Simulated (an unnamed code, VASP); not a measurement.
**One calculation of C41O, two programs**

```
C O
1.0
     7.29465    0.00000    0.00000
    -3.33177    7.86203    0.00000
     0.00000    0.00000   23.58096
C O
41 1
Direct
  0.25009 0.16670 0.16963
  0.25009 0.66670 0.16963
  0.75009 0.16670 0.16963
  0.75009 0.66670 0.16963
  0.24991 0.33330 0.16963
  0.24991 0.83330 0.16963
  0.74991 0.33330 0.16963
  0.74991 0.83330 0.16963
  0.25009 0.41670 0.22189
  0.25009 0.91670 0.22189
  0.75009 0.41670 0.22189
  0.75009 0.91670 0.22189
  0.24991 0.08330 0.22189
  0.24991 0.58330 0.22189
  0.74991 0.08330 0.22189
  0.74991 0.58330 0.22189
  0.25001 0.16766 0.27414
  0.25001 0.66766 0.27414
  0.75001 0.16766 0.27414
  0.75001 0.66766 0.27414
  0.24999 0.33234 0.27414
  0.24999 0.83234 0.27414
  0.74999 0.33234 0.27414
  0.74999 0.83234 0.27414
  0.25006 0.41832 0.32662
  0.25006 0.91832 0.32662
  0.75006 0.41832 0.32662
  0.75006 0.91832 0.32662
  0.24994 0.08168 0.32662
  0.24994 0.58168 0.32662
  0.74994 0.08168 0.32662
  0.74994 0.58168 0.32662
  0.24988 0.17722 0.37450
  0.24988 0.67722 0.37450
  0.74988 0.17722 0.37450
  0.74988 0.67722 0.37450
  0.25012 0.32278 0.37450
  0.25012 0.82278 0.37450
  0.75012 0.32278 0.37450
  0.75012 0.82278 0.37450
  0.24988 0.17722 0.55048
  0.24988 0.17722 0.50172
```

Alike in both runs: task single point; functional PBE; dispersion D3(BJ); k mesh 4 × 4 × 1; occupations gaussian, width 0.05 eV; no spin polarisation.

```csv
,VASP,unnamed code
version,VASP 6.6.1,unnamed code
potentials or method,"VASP PAW PBE potentials, release 64 (C, O)","scalar-relativistic, plane waves, PAW"
plane-wave cutoff (eV),520,420
valence electrons in the cell,170,170
```

The unnamed code gave:

- gap on the k mesh at the Fermi level (eV): 0.01
- least direct gap on the mesh (eV): 0.03
- rms of the force components (eV/Å): 1.732

**Question.** Estimate VASP's values.

**Answer.** gap on the k mesh at the Fermi level (eV): 0.01; least direct gap on the mesh (eV): 0.03; rms of the force components (eV/Å): 1.718.

Noted on VASP's run: the standard files for N, O and F lose accuracy on very short bonds.

Run times:

|  | VASP | unnamed code |
| --- | --- | --- |
| wall time | not given | 93 s |
| run on | 1 MPI rank | 4 threads |
| processor | AMD EPYC 7R13 (Zen 3) | Arm Neoverse N1 |
| GPUs | 1 NVIDIA H100 GPU | none |
| launch command | `mpirun -np 1 vasp_std > vasp.out` | `dft run input.yaml --threads 4 --pin off --max-ram 12288MiB --backend cpu --events-out ev --progress --plain --runs-dir out` |

Each run was timed once on a shared host, so it is rough. A time includes anything else that the run computed. The unnamed code was a development build.
